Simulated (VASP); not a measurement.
Set up this calculation in VASP 6.6.1, as the native input.

| Property | Result |
| --- | --- |
| Task | single point |
| Functional | r2SCAN |
| Potentials or basis | VASP PAW PBE potentials, release 64 (S, Mo_sv, Se) |
| Cutoff | 440 eV |
| k mesh | 12 × 12 × 1 |
| Occupations | gaussian, width 0.04 eV |
| Spin | no spin polarisation |
| Dipole correction | yes |
| Further INCAR settings | ALGO = Normal; EDIFF = 1e-06; NBANDS = 20 |

The system is MoSeS, a slab with vacuum.

```
CELL_PARAMETERS angstrom
3.24807 0.00000 0.00000
-1.62403 2.81291 0.00000
0.00000 0.00000 24.80000
ATOMIC_POSITIONS crystal
S 0.66667 0.33333 0.29797
Mo 0.33333 0.66667 0.35925
Se 0.66667 0.33333 0.42731
```

One way to write it, as run:

POSCAR

```
MoSeS
1.0
    3.2480691460      0.0000000000      0.0000000000
   -1.6240345730      2.8129103937      0.0000000000
    0.0000000000      0.0000000000     24.8000000000
S Mo Se
1 1 1
Direct
    0.6666666667      0.3333333333      0.2979666318
    0.3333333333      0.6666666667      0.3592535474
    0.6666666667      0.3333333333      0.4273121665
```

INCAR.step1

```
PREC = Accurate ; ENCUT = 440
ISMEAR = 0 ; SIGMA = 0.04
LREAL = False ; LASPH = True
NELM = 120 ; LDIPOL = True
IDIPOL = 3 ; DIPOL = 0.5 0.5 0.362
NBANDS = 20 ; GGA = PE
ALGO = Normal ; EDIFF = 1E-5
LWAVE = True ; LCHARG = False
GGA_COMPAT = False ; NELMDL = -8
```

INCAR.step2

```
PREC = Accurate ; ENCUT = 440
EDIFF = 1E-6 ; ISMEAR = 0
SIGMA = 0.04 ; LREAL = False
LASPH = True ; NELM = 120
ALGO = Normal ; ISIF = 2
LWAVE = False ; LCHARG = False
LDIPOL = True ; IDIPOL = 3
DIPOL = 0.5 0.5 0.362 ; METAGGA = R2SCAN
LMIXTAU = True ; NBANDS = 20
ISTART = 1 ; GGA_COMPAT = False
```

KPOINTS

```
regular mesh
0
Gamma
  12 12 1
```

Potentials or basis: VASP PAW PBE potentials, release 64 (S, Mo_sv, Se).

Command:

```sh
$ cat potpaw_PBE.64/S/POTCAR potpaw_PBE.64/Mo_sv/POTCAR potpaw_PBE.64/Se/POTCAR > POTCAR
$ cp INCAR.step1 INCAR
$ mpirun -np 1 vasp_std > vasp.out
$ cp INCAR.step2 INCAR
$ mpirun -np 1 vasp_std > vasp.out
```

It gave:

* Largest force: 0.039 eV/Å
* Band gap on the k mesh: 1.60 eV (least direct gap 1.66 eV)

Caveat: the PAW data sets were made with another functional, which shifts forces and pressure a little.

Run time: 5.5 min on 1 thread of Intel Xeon 8481C, on a shared host, peak memory 0.39 GiB.
